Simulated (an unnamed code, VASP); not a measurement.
One calculation of KMgF3, two programs

```
CELL_PARAMETERS angstrom
3.54360 0.00000 0.00000
-1.77180 3.06885 0.00000
0.00000 0.00000 6.63609
ATOMIC_POSITIONS crystal
K 0.66667 0.33333 0.79152
Mg 0.33333 0.66667 0.27743
F 0.00000 0.00000 0.06161
F 0.66667 0.33333 0.29997
F 0.33333 0.66667 0.56946
```

Alike in both runs: functional PBE; k mesh 3 × 3 × 2; occupations gaussian, width 0.15 eV; no spin polarisation.

The unnamed code relaxed the structure, and its values are those at the end. VASP's run is a single point on that final structure, the one shown.

|  | VASP | unnamed code |
| --- | --- | --- |
| version | VASP 6.6.1 | unnamed code |
| potentials or method | VASP PAW PBE potentials, release 64 (K_sv, Mg, F), cutoff 600 eV | scalar-relativistic, plane waves, PAW |
| valence electrons in the cell | 32 | 40 |

The unnamed code gave:

* gap on the k mesh at the Fermi level (eV): 5.56
* least direct gap on the mesh (eV): 5.85
* pressure (GPa): 0.0
* rms of the force components (eV/Å): 0.012

Task: Which values does VASP return?

Result: gap on the k mesh at the Fermi level (eV): 5.52; least direct gap on the mesh (eV): 5.80; pressure (GPa): -0.3; rms of the force components (eV/Å): 0.003.

VASP's potentials hold 32 valence electrons a cell and the unnamed code's 40, so a difference there can come from the potentials and not from the codes.

The k mesh is coarse, so the values compare programs but aren't converged.

Run times:

|  | unnamed code | VASP |
| --- | --- | --- |
| wall time | 31 s | not given |
| run on | 1 thread | 1 core |
| processor | Arm Neoverse N1 | Intel Xeon Platinum 8488C (Sapphire Rapids) |
| launch command | `dft run input.yaml --threads 1 --pin off --max-ram 2560MiB --backend cpu --events-out ev --progress --plain --runs-dir out` | `mpirun -np 1 vasp_std > vasp.out` |

Each run was timed once on a shared host, so it is rough. The unnamed code's time covers its whole relaxation, of 10 steps. The unnamed code was a development build.
